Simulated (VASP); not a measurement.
A run of VASP 6.6.1 is set up as follows.

File INCAR:

```
SYSTEM = Be
PREC = Accurate
ENCUT = 600
EDIFF = 1E-6
ISMEAR = -1
SIGMA = 0.1
LREAL = .False.
LASPH = .True.
NELM = 120
ALGO = Normal
ISIF = 2
LWAVE = .False.
LCHARG = .False.
GGA = PE
NBANDS = 12
GGA_COMPAT = .False.
```

File KPOINTS:

```
Automatic mesh
0
Gamma
  8 8 14
  0 0 0
```

The input POSCAR:

```
Be
1.0
    3.7893950771      0.0000000000      0.0000000000
    0.0000000000      3.7893950771      0.0000000000
    0.0000000000      0.0000000000      2.2302989940
Be
4
Direct
    0.2974080000      0.2974080000      0.0000000000
    0.7025920000      0.7025920000      0.0000000000
    0.2025920000      0.7974080000      0.5000000000
    0.7974080000      0.2025920000      0.5000000000
```

Potentials or basis: VASP PAW PBE potentials, release 64 (Be).

Run with:

```bash
$ cat potpaw_PBE.64/Be/POTCAR > POTCAR
$ mpirun -np 1 vasp_std > vasp.out
```

Problem. What does it give for the band gap on the k mesh?

Solution. Zero (bands 4 and 5 overlap by 2.17 eV).

Problem. What does it give for the largest force?

Solution. 0.118 eV/Å.

Forces on the atoms (eV/Å):
```
Be   0.084  0.084  0.000
Be  -0.084 -0.084  0.000
Be  -0.084  0.084  0.000
Be   0.084 -0.084  0.000
```

The PBE single point behind this (4 atoms in its input) took 52 s of wall time on one MPI rank of Intel Xeon 8259CL. The host was shared, so the time is rough.
